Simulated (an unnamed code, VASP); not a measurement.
# Si: VASP beside the unnamed code

```
Si
1.0
     0.00000    2.79473    4.11742
     2.56739    0.00000    4.11742
     2.56739    2.79473    0.00000
Si
4
Direct
  0.72972 0.27028 0.72972
  0.27028 0.72972 0.27028
  0.77443 0.77443 0.22557
  0.22557 0.22557 0.77443
```

Alike in both runs: task single point; functional LDA; k mesh 16 × 16 × 16; occupations gaussian, width 0.15 eV; no spin polarisation.

```csv
,VASP,unnamed code
version,VASP 6.6.1,unnamed code
potentials or method,"VASP PAW LDA potentials, release 64 (Si)","scalar-relativistic, plane waves, PAW"
plane-wave cutoff (eV),520,420
valence electrons in the cell,16,16
```

```tsv
	VASP	unnamed code	unnamed code less VASP
gap on the k mesh at the Fermi level (eV)	none	none	-
pressure (GPa)	1.7	1.6	-0.08
traceless stress, the component that is largest in VASP (GPa)	-12.22	-12.21	+0.011
rms of the force components (eV/Å)	0.372	0.370	-0.0016
```

LDA's correlation is that of Perdew and Zunger in VASP and of Perdew and Wang (1992) in the unnamed code. Atom by atom the forces differ by 0.002 eV/Å (rms over components). A gap of «none» marks a metal or a gap that the smearing closes.

Run times:

- unnamed code: 26 s of wall time on 1 thread of an Intel Xeon Platinum 8259CL (Skylake/Cascade Lake), started by `dft run input.yaml --threads 1 --pin off --max-ram 2560MiB --backend cpu --events-out ev --progress --plain --runs-dir out`.

Each run was timed once on a host shared with other jobs, which can slow it. A run may also have computed things that aren't shown. The unnamed code was a development build.
